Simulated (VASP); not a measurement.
# Nd4S (Im-3m) in VASP: single point with PBE

Aim: the single point of Nd4S with PBE.

Program: VASP 6.6.1. These are calculated values, not measurements. Logs are shortened: lines on timing, memory, paths and dates and some standing lists are left out, and cuts for length are marked.

## (1) The cell of the first run

It takes space group Im-3m (No. 229, cubic). Conventional cell: a = 6.795 Å, b = 6.795 Å, c = 6.795 Å, α = 90.00°, β = 90.00°, γ = 90.00°. Within 3.9 Å of Nd (site symmetry -3m) lie 2 S at 2.94 Å and 6 Nd at 3.40 Å. Within 3.9 Å of S (site symmetry m-3m) lie 8 Nd at 2.94 Å.

## (2) Single point, PBE

POSCAR

```
Nd4S
1.0
   -3.3974105339      3.3974105339      3.3974105339
    3.3974105339     -3.3974105339      3.3974105339
    3.3974105339      3.3974105339     -3.3974105339
Nd S
4 1
Direct
    0.5000000000      0.5000000000      0.5000000000
    0.5000000000      0.0000000000      0.0000000000
    0.0000000000      0.0000000000      0.5000000000
    0.0000000000      0.5000000000      0.0000000000
    0.0000000000      0.0000000000      0.0000000000
```

INCAR.step1

```
PREC = Accurate ; ENCUT = 400
EDIFF = 1E-6 ; ISMEAR = 0
SIGMA = 0.1 ; LREAL = False
LASPH = True ; NELM = 200
ALGO = Normal ; ISIF = 2
LWAVE = False ; LCHARG = True
LMAXMIX = 6 ; GGA = PE
NBANDS = 33 ; GGA_COMPAT = False
NEDOS = 2001 ; LORBIT = 11
```

KPOINTS.step1

```
regular mesh
0
Gamma
  8 8 8
```

INCAR.step2

```
PREC = Accurate ; ENCUT = 400
EDIFF = 1E-6 ; ISMEAR = -5
SIGMA = 0.1 ; LREAL = False
LASPH = True ; NELM = 200
ALGO = Normal ; ISIF = 2
LWAVE = False ; LCHARG = False
LMAXMIX = 6 ; GGA = PE
LORBIT = 11 ; NBANDS = 33
NEDOS = 2001 ; ICHARG = 11
GGA_COMPAT = False
```

KPOINTS.step2

```
regular mesh
0
Gamma
  12 12 12
```

Potentials or basis: VASP PAW PBE potentials, release 64 (Nd_3, S), 4f in core.

On the command line:

```
$ cat potpaw_PBE.64/Nd_3/POTCAR potpaw_PBE.64/S/POTCAR > POTCAR
$ cp INCAR.step1 INCAR
$ cp KPOINTS.step1 KPOINTS
$ mpirun -np 1 vasp_std > vasp.out
$ cp INCAR.step2 INCAR
$ cp KPOINTS.step2 KPOINTS
$ mpirun -np 1 vasp_std > vasp.out
```

OUTCAR:

```text
PREC = Accurate
   ENCUT = 400
   EDIFF = 1E-6
   ISMEAR = -5
   LREAL = False
   LASPH = True
   NELM = 200
   ISIF = 2
   GGA = PE
   LORBIT = 11
   ICHARG = 11

 ion  position               nearest neighbor table
   1  0.500  0.500  0.500-   5 2.94   5 2.94   4 3.40   2 3.40   2 3.40   4 3.40   3 3.40   3 3.40

   2  0.500  0.000  0.000-   5 2.94   5 2.94   4 3.40   1 3.40   1 3.40   3 3.40   3 3.40   4 3.40

   3  0.000  0.000  0.500-   5 2.94   5 2.94   4 3.40   1 3.40   2 3.40   4 3.40   2 3.40   1 3.40

   4  0.000  0.500  0.000-   5 2.94   5 2.94   3 3.40   1 3.40   2 3.40   3 3.40   1 3.40   2 3.40

   5  0.000  0.000  0.000-   1 2.94   2 2.94   3 2.94   4 2.94   3 2.94   4 2.94   2 2.94   1 2.94

  LATTYP: Found a body centered cubic cell.
 ALAT       =     6.7948210678

  Lattice vectors:

 A1 = (  -3.3974105339,   3.3974105339,   3.3974105339)
 A2 = (   3.3974105339,  -3.3974105339,   3.3974105339)
 A3 = (   3.3974105339,   3.3974105339,  -3.3974105339)

Analysis of symmetry for initial positions (statically):
=====================================================================
 Subroutine PRICEL returns:
 Original cell was already a primitive cell.

 Routine SETGRP: Setting up the symmetry group for a
 body centered cubic supercell.

 Subroutine GETGRP returns: Found 48 space group operations
 (whereof 48 operations were pure point group operations)
 out of a pool of 48 trial point group operations.

The static configuration has the point symmetry O_h .

Analysis of symmetry for dynamics (positions and initial velocities):
=====================================================================
 Subroutine PRICEL returns:
 Original cell was already a primitive cell.

 Routine SETGRP: Setting up the symmetry group for a
 body centered cubic supercell.

 Subroutine GETGRP returns: Found 48 space group operations
 (whereof 48 operations were pure point group operations)
 out of a pool of 48 trial point group operations.

The dynamic configuration has the point symmetry O_h .

 Subroutine INISYM returns: Found 48 space group operations
 (whereof 48 operations are pure point group operations),
 and found     1 'primitive' translations

----------------------------------------------------------------------------------------

                                     Primitive cell

  volume of cell :     156.8571

  direct lattice vectors                    reciprocal lattice vectors
    -3.397410534  3.397410534  3.397410534     0.000000000  0.147170910  0.147170910
     3.397410534 -3.397410534  3.397410534     0.147170910  0.000000000  0.147170910
     3.397410534  3.397410534 -3.397410534     0.147170910  0.147170910  0.000000000

  length of vectors
     5.884487659  5.884487659  5.884487659     0.208131097  0.208131097  0.208131097

  position of ions in fractional coordinates (direct lattice)
     0.500000000  0.500000000  0.500000000
     0.500000000  0.000000000  0.000000000
     0.000000000  0.000000000  0.500000000
     0.000000000  0.500000000  0.000000000
     0.000000000  0.000000000  0.000000000

  ion indices of the primitive-cell ions
   primitive index   ion index
                 1           1
                 2           2
                 3           3
                 4           4
                 5           5

----------------------------------------------------------------------------------------

 KPOINTS: regular mesh

Automatic generation of k-mesh.
 Grid dimensions read from file:
 generate k-points for:   12   12   12

 Generating k-lattice:

  Cartesian coordinates                     Fractional coordinates (reciprocal lattice)
     0.000000000  0.012264243  0.012264243     0.083333333  0.000000000  0.000000000
     0.012264243  0.000000000  0.012264243     0.000000000  0.083333333  0.000000000
     0.012264243  0.012264243  0.000000000     0.000000000  0.000000000  0.083333333

  Length of vectors
     0.017344258  0.017344258  0.017344258

  Shift w.r.t. Gamma in fractional coordinates (k-lattice)
     0.000000000  0.000000000  0.000000000

 TETIRR: Found   1910 inequivalent tetrahedra from    10368

 Subroutine IBZKPT returns following result:
 ===========================================

 Found     72 irreducible k-points:

 Following reciprocal coordinates:
            Coordinates               Weight
  0.000000  0.000000  0.000000      1.000000
  0.083333  0.000000  0.000000     12.000000
  0.166667  0.000000  0.000000     12.000000
  0.250000  0.000000  0.000000     12.000000
  0.333333  0.000000  0.000000     12.000000
  0.416667  0.000000  0.000000     12.000000
[... 16 lines left out ...]
  0.333333  0.083333  0.083333     24.000000
  0.416667  0.083333  0.083333     12.000000
 [... further k-points ...]
   k-points           NKPTS =     72   k-points in BZ     NKDIM =     72   number of bands    NBANDS=     33
   number of dos      NEDOS =   2001   number of ions     NIONS =      5
   total plane-waves  NPLWV =  64000
   dimension x,y,z NGX =    40 NGY =   40 NGZ =   40
   dimension x,y,z NGXF=    80 NGYF=   80 NGZF=   80
   ions per type =               4   1
   NGX,Y,Z   is equivalent  to a cutoff of  11.30, 11.30, 11.30 a.u.
   NGXF,Y,Z  is equivalent  to a cutoff of  22.60, 22.60, 22.60 a.u.
 SYSTEM =  unknown system
   PREC   = accura    normal or accurate (medium, high low for compatibility)
   ISTART =      0    job   : 0-new  1-cont  2-samecut
   ICHARG =     11    charge: 1-file 2-atom 10-const
   ISPIN  =      1    spin polarized calculation?
   LNONCOLLINEAR =      F non collinear calculations
   LSORBIT =      F    spin-orbit coupling
   LASPH  =      T    aspherical Exc in radial PAW
   ENCUT  =  400.0 eV  29.40 Ry    5.42 a.u.   9.60  9.60  9.60*2*pi/ulx,y,z
   NELM   =    200;   NELMIN=  2; NELMDL=  0     # of ELM steps
   EDIFF  = 0.1E-05   stopping-criterion for ELM
   LREAL  =      F    real-space projection
   EDIFFG = 0.1E-04   stopping-criterion for IOM
   NSW    =      0    number of steps for IOM
   IBRION =     -1    ionic relax: 0-MD 1-quasi-New 2-CG
   NFREE  =      0    steps in history (QN), initial steepest desc. (CG)
   ISIF   =      2    stress and relaxation
   ISYM   =      2    0-nonsym 1-usesym 2-fastsym
   POTIM  = 0.5000    time-step for ionic-motion
   TEBEG  =    0.0;   TEEND  =   0.0 temperature during run
   PSTRESS=    0.0 pullay stress
   NELECT =      50.0000    total number of electrons
   NUPDOWN=      -1.0000    fix difference up-down
   EMIN   =  10.00;   EMAX   =-10.00  energy-range for DOS
   EFERMI =   0.00;   METHOD = LEGACY
   ISMEAR =    -5;   SIGMA  =   0.10  broadening in eV -4-tet -1-fermi 0-gaus
   EFERMI_NEDOS =   21; number of points for ismear=-14 and -15
   IALGO  =     38    algorithm
   IMIX   =      4    mixing-type and parameters
     AMIX     =   0.40;   BMIX     =  1.00
     AMIX_MAG =   1.60;   BMIX_MAG =  1.00
  volume/ion in A,a.u.               =      31.37       211.70
  Fermi-wavevector in a.u.,A,eV,Ry     =   1.118313  2.113306 17.015780  1.250625
  Thomas-Fermi vector in A             =   2.254943
   LORBIT       =     11    0 simple, 1 ext, 2 COOP (PROOUT), +10 PAW based schemes
   GGA     = PE    functional components
   LHFCALC =     F    Hartree Fock is set to
   AEXX    =    0.0000 exact exchange contribution
   IVDW    =     0    specifies the selected vdW correction
   LEPSILON=     F    determine dielectric tensor
   LRPA    =     F    only Hartree local field effects (RPA)
 non-spin polarized calculation
 Fermi weights with tetrahedron method with Bloechl corrections
  energy-cutoff  :      400.00
  volume of cell :      156.86
 maximum number of plane-waves:      2916

 number of electron      49.9999998 magnetization

 Free energy of the ion-electron system (eV)
  ---------------------------------------------------
  ext. energy  EPLUGINS =         0.00000000
  ---------------------------------------------------
  free energy    TOTEN  =       -24.79056568 eV

  energy without entropy =      -24.79056568  energy(sigma->0) =      -24.79056568

 E-fermi :   3.9010     XC(G=0):  -9.6894

 val. band max:        3.9406746179   @ k =   0.2500   0.2500   0.0833
 cond. band min:       3.8579851429   @ k =   0.3333   0.0000   0.0000
 fundamental gap:     -0.0826894751
 Fermi energy:         3.9010163357

 k-point     1 :       0.0000    0.0000    0.0000
  band No.  band energies     occupation
      1     -34.2697      2.00000
      2     -34.0653      2.00000
      3     -34.0653      2.00000
      4     -34.0653      2.00000
      5     -15.9355      2.00000
      6     -15.9355      2.00000
[... 25 lines left out ...]
     32       6.2837      0.00000
     33       7.1333      0.00000

 k-point     2 :       0.0833    0.0000    0.0000
  band No.  band energies     occupation
      1     -34.2662      2.00000
      2     -34.0688      2.00000
      3     -34.0655      2.00000
      4     -34.0654      2.00000
      5     -15.9360      2.00000
      6     -15.9287      2.00000
[... 25 lines left out ...]
     32       6.3850      0.00000
     33       6.9654      0.00000
[... 754 lines left out ...]
     32       6.2175      0.00000
     33       6.2763      0.00000

 k-point    24 :       0.4167    0.0833    0.0833
  band No.  band energies     occupation
      1     -34.1610      2.00000
      2     -34.1603      2.00000
      3     -34.0739      2.00000
      4     -34.0735      2.00000
      5     -15.9051      2.00000
      6     -15.8184      2.00000
[... 25 lines left out ...]
     32       5.9893      0.00000
     33       6.0661      0.00000

 [... further k-points ...]

------------------------ aborting loop because EDIFF is reached ----------------------------------------

  FORCE on cell =-STRESS in cart. coord.  units (eV):
  Direction    XX          YY          ZZ          XY          YZ          ZX
  --------------------------------------------------------------------------------------
  -------------------------------------------------------------------------------------
  Total       -0.0338008     -0.0338008     -0.0338008      0.0000000     -0.0000000      0.0000000
  in kB       -0.3452501     -0.3452501     -0.3452501      0.0000000     -0.0000000      0.0000000
  external PRESSURE =      -0.3452501 kB  Pullay stress =       0.0000000 kB

 VOLUME and BASIS-vectors are now :
 -----------------------------------------------------------------------------
  energy-cutoff  :      400.00
  volume of cell :      156.86
      direct lattice vectors                 reciprocal lattice vectors
    -3.397410534  3.397410534  3.397410534     0.000000000  0.147170910  0.147170910
     3.397410534 -3.397410534  3.397410534     0.147170910  0.000000000  0.147170910
     3.397410534  3.397410534 -3.397410534     0.147170910  0.147170910  0.000000000

 POSITION                                       TOTAL-FORCE (eV/Angst)
 -----------------------------------------------------------------------------------
      1.69871      1.69871      1.69871         0.000000     -0.000000     -0.000000
     -1.69871      1.69871      1.69871        -0.000000     -0.000000      0.000000
      1.69871      1.69871     -1.69871         0.000000      0.000000     -0.000000
      1.69871     -1.69871      1.69871        -0.000000      0.000000      0.000000
      0.00000      0.00000      0.00000         0.000000     -0.000000      0.000000
 -----------------------------------------------------------------------------------
    total drift:                                0.000000     -0.000000      0.000000

  FREE ENERGIE OF THE ION-ELECTRON SYSTEM (eV)
  ---------------------------------------------------
  free  energy   TOTEN  =       -24.7905656848 eV

  energy  without entropy=      -24.7905656848  energy(sigma->0) =      -24.79056568

 total charge

# of ion       s       p       d       tot
------------------------------------------
    1        2.120   5.776   1.066   8.962
    2        2.120   5.776   1.066   8.962
    3        2.120   5.776   1.066   8.962
    4        2.120   5.776   1.066   8.962
    5        1.316   2.424   0.000   3.740
--------------------------------------------------
tot          9.796  25.528   4.263  39.586
```

It took 2.6 min on 1 thread of Intel Xeon 6975P-C (Granite Rapids), shared host; peak memory 0.36 GiB.

Results:

| Quantity | Value |
| --- | --- |
| Valence electrons inside the program's atomic spheres | Nd 8.96; S 3.74 |

Caveat: spin-orbit coupling is left out, which moves the levels of the heavy elements; the 4f electrons are frozen in the core, so they carry no moment and show no levels; the run has no spin polarisation.
